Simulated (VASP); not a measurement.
Crystal: Be3Te2Se.

```
CELL_PARAMETERS angstrom
-2.53969 3.05914 4.02888
2.53969 -3.05914 4.02888
2.53969 3.05914 -4.02888
ATOMIC_POSITIONS crystal
Be 0.73515 0.73515 0.00000
Be 0.26485 0.26485 0.00000
Be 0.00000 0.50000 0.50000
Te 0.50000 0.00000 0.50000
Te 0.50000 0.50000 0.00000
Se 0.00000 0.00000 0.00000
```

The cell was generated, and may not be a known phase.

```yaml
Program: VASP 6.6.1
Task: relaxation of cell and atoms
Functional: PBE
Potentials_or_basis: VASP PAW PBE potentials, release 64 (Be, Te, Se)
Cutoff: 600 eV
k_mesh: 3 × 3 × 3
Occupations: gaussian, width 0.15 eV
Spin: no spin polarisation
```

At the start: pressure 20.2 GPa; volume 20.87 Å³/atom.

How do energy, volume and symmetry change on relaxing?

Over 9 steps the energy falls by 598.7 meV/atom and the volume is 26.42 Å³/atom (+26.6 %); space group Immm (No. 71, to 0.1 Å) before and after.

The path:
```
step  energy change (eV)  largest force (eV/Å)  pressure (GPa)  volume (Å³)
   1              0.0000                7.3472           20.23       125.21
   2             -3.3373                0.2418           -2.38       177.82
   3             -3.5760                0.3480            0.00       158.44
   4             -3.5791                0.2382           -0.49       160.75
   5             -3.5795                0.2722           -0.34       160.00
   6             -3.5786                0.3069           -0.19       159.26
   7             -3.5875                0.1806            0.08       158.24
   8             -3.5898                0.0663            0.31       157.42
   9             -3.5919                0.0223            0.08       158.50
```

Final structure:
```
Be Te Se
1.0
    -2.81909    3.09049    4.54804
     2.81909   -3.09049    4.54804
     2.81909    3.09049   -4.54804
Be Te Se
3 2 1
Direct
  0.77004 0.77004 0.00000
  0.22996 0.22996 0.00000
  0.00000 0.50000 0.50000
  0.50000 0.00000 0.50000
  0.50000 0.50000 0.00000
  0.00000 0.00000 0.00000
```

Caveat: the k points lie up to 0.44 Å⁻¹ apart in the final cell, too coarse for converged energies and pressures of a metal; the volume moved by over 15 % at a fixed basis, so the end points are rough.

The PBE cell relaxation behind this (6 atoms in its input) took 7.3 min of wall time on one MPI rank of Intel Xeon (Emerald Rapids). Command: `mpirun -np 1 vasp_std > vasp.out`. The host was shared with other jobs, which can slow a run.
